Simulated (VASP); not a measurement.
# CaF2 (Fm-3m) in VASP: notebook, part 2 of 2

VASP 6.6.1. Earlier steps stand in the parts before.

### 3 Single point, PBE

This run uses another cell than the first one, of 13.95 Å³/atom.

The input, INCAR:

```
SYSTEM = CaF2
PREC = Accurate ; ENCUT = 600
EDIFF = 1E-6 ; ISMEAR = 0
SIGMA = 0.02 ; LREAL = .False.
LASPH = .True. ; NELM = 120
ALGO = Normal ; ISIF = 2
LWAVE = .False. ; LCHARG = .False.
GGA = PE ; NBANDS = 19
GGA_COMPAT = .False.
```

The input, KPOINTS:

```
Automatic mesh
0
Gamma
  6 6 6
  0 0 0
```

The input, POSCAR:

```
CaF2
1.0
    0.0000000000      2.7553991304      2.7553991304
    2.7553991304      0.0000000000      2.7553991304
    2.7553991304      2.7553991304      0.0000000000
Ca F
1 2
Direct
    0.0000000000      0.0000000000      0.0000000000
    0.2500000000      0.2500000000      0.2500000000
    0.7500000000      0.7500000000      0.7500000000
```

Potentials or basis: VASP PAW PBE potentials, release 64 (Ca_sv, F).

On the command line:

```bash
$ cat potpaw_PBE.64/Ca_sv/POTCAR potpaw_PBE.64/F/POTCAR > POTCAR
$ mpirun -np 1 vasp_std > vasp.out
```

OUTCAR:

```text
SYSTEM = CaF2
   PREC = Accurate
   ENCUT = 600
   EDIFF = 1E-6
   ISMEAR = 0
   LREAL = .False.
   LASPH = .True.
   NELM = 120
   ISIF = 2
   GGA = PE

 ion  position               nearest neighbor table
   1  0.000  0.000  0.000-   3 2.39   3 2.39   3 2.39   2 2.39   2 2.39   2 2.39   3 2.39   2 2.39

   2  0.250  0.250  0.250-   1 2.39   1 2.39   1 2.39   1 2.39
   3  0.750  0.750  0.750-   1 2.39   1 2.39   1 2.39   1 2.39

  LATTYP: Found a face centered cubic cell.
 ALAT       =     5.5107982608

  Lattice vectors:

 A1 = (   0.0000000000,   2.7553991304,   2.7553991304)
 A2 = (   2.7553991304,   0.0000000000,   2.7553991304)
 A3 = (   2.7553991304,   2.7553991304,   0.0000000000)

Analysis of symmetry for initial positions (statically):
=====================================================================
 Subroutine PRICEL returns:
 Original cell was already a primitive cell.

 Routine SETGRP: Setting up the symmetry group for a
 face centered cubic supercell.

 Subroutine GETGRP returns: Found 48 space group operations
 (whereof 48 operations were pure point group operations)
 out of a pool of 48 trial point group operations.

The static configuration has the point symmetry O_h .

Analysis of symmetry for dynamics (positions and initial velocities):
=====================================================================
 Subroutine PRICEL returns:
 Original cell was already a primitive cell.

 Routine SETGRP: Setting up the symmetry group for a
 face centered cubic supercell.

 Subroutine GETGRP returns: Found 48 space group operations
 (whereof 48 operations were pure point group operations)
 out of a pool of 48 trial point group operations.

The dynamic configuration has the point symmetry O_h .

 Subroutine INISYM returns: Found 48 space group operations
 (whereof 48 operations are pure point group operations),
 and found     1 'primitive' translations

[... 103 lines left out ...]
   EFERMI_NEDOS =   21; number of points for ismear=-14 and -15
   IALGO  =     38    algorithm
   IMIX   =      4    mixing-type and parameters
     AMIX     =   0.40;   BMIX     =  1.00
     AMIX_MAG =   1.60;   BMIX_MAG =  1.00
  volume/ion in A,a.u.               =      13.95        94.11
  Fermi-wavevector in a.u.,A,eV,Ry     =   1.360246  2.570492 25.174433  1.850269
  Thomas-Fermi vector in A             =   2.486924
   LORBIT       =      0    0 simple, 1 ext, 2 COOP (PROOUT), +10 PAW based schemes
   GGA     = PE    functional components
   LHFCALC =     F    Hartree Fock is set to
   AEXX    =    0.0000 exact exchange contribution
   IVDW    =     0    specifies the selected vdW correction
   LEPSILON=     F    determine dielectric tensor
   LRPA    =     F    only Hartree local field effects (RPA)
 non-spin polarized calculation
 Gauss-broadening in eV      SIGMA  =   0.02
  energy-cutoff  :      600.00
  volume of cell :       41.84
 maximum number of plane-waves:      1411
   NGX = 15   NGY = 15   NGZ = 15

 number of electron      24.0000003 magnetization

 Free energy of the ion-electron system (eV)
  ---------------------------------------------------
  ext. energy  EPLUGINS =         0.00000000
  ---------------------------------------------------
  free energy    TOTEN  =       -17.34472296 eV

  energy without entropy =      -17.34472296  energy(sigma->0) =      -17.34472296

 E-fermi :  -0.8880     XC(G=0):  -9.4996

 val. band max:       -1.1117864970   @ k =   0.5000   0.5000   0.0000
 cond. band min:       6.0116899082   @ k =   0.0000   0.0000   0.0000
 fundamental gap:      7.1234764052
 Fermi energy:        -0.8879980655

 k-point     1 :       0.0000    0.0000    0.0000
  band No.  band energies     occupation
      1     -37.2654      2.00000
      2     -20.9818      2.00000
      3     -20.2505      2.00000
      4     -18.2044      2.00000
      5     -18.2044      2.00000
      6     -18.2044      2.00000
[... 329 lines left out ...]
      6     -17.7204      2.00000
[... 11 lines left out ...]
     18      13.1848      0.00000
     19      13.2057      0.00000

------------------------ aborting loop because EDIFF is reached ----------------------------------------

  FORCE on cell =-STRESS in cart. coord.  units (eV):
  Direction    XX          YY          ZZ          XY          YZ          ZX
  --------------------------------------------------------------------------------------
  -------------------------------------------------------------------------------------
  Total        0.0497797      0.0497797      0.0497797      0.0000000     -0.0000000     -0.0000000
  in kB        1.9062477      1.9062477      1.9062477      0.0000000     -0.0000000     -0.0000000
  external PRESSURE =       1.9062477 kB  Pullay stress =       0.0000000 kB

 VOLUME and BASIS-vectors are now :
 -----------------------------------------------------------------------------
  energy-cutoff  :      600.00
  volume of cell :       41.84
      direct lattice vectors                 reciprocal lattice vectors
     0.000000000  2.755399130  2.755399130    -0.181461914  0.181461914  0.181461914
     2.755399130  0.000000000  2.755399130     0.181461914 -0.181461914  0.181461914
     2.755399130  2.755399130  0.000000000     0.181461914  0.181461914 -0.181461914

 POSITION                                       TOTAL-FORCE (eV/Angst)
 -----------------------------------------------------------------------------------
      0.00000      0.00000      0.00000         0.000000      0.000000     -0.000000
      1.37770      1.37770      1.37770         0.000000      0.000000      0.000000
      4.13310      4.13310      4.13310        -0.000000     -0.000000     -0.000000
 -----------------------------------------------------------------------------------
    total drift:                                0.000000     -0.000000      0.000000

  FREE ENERGIE OF THE ION-ELECTRON SYSTEM (eV)
  ---------------------------------------------------
  free  energy   TOTEN  =       -17.3447229585 eV

  energy  without entropy=      -17.3447229585  energy(sigma->0) =      -17.34472296
```

stdout:

```text
POSCAR found type information on POSCAR CaF
 POSCAR found :  2 types and       3 ions
 scaLAPACK will be used
 LDA part: xc-table for (Slater+PW92), standard interpolation
 POSCAR, INCAR and KPOINTS ok, starting setup
 FFT: planning ... GRIDC
 FFT: planning ... GRID_SOFT
 FFT: planning ... GRID
 WAVECAR not read
 entering main loop
```

Run time: 27 s. Hardware: 1 thread of Intel Xeon 8259CL, shared host; peak memory 0.18 GiB.

Results:

* Free energy: -17.3447 eV
* Pressure: 0.2 GPa
* Band gap on the k mesh: 7.12 eV (least direct gap 7.38 eV)

A k mesh can miss the band edges. Expect the measured gap to be larger: semilocal functionals such as PBE lack the derivative discontinuity.
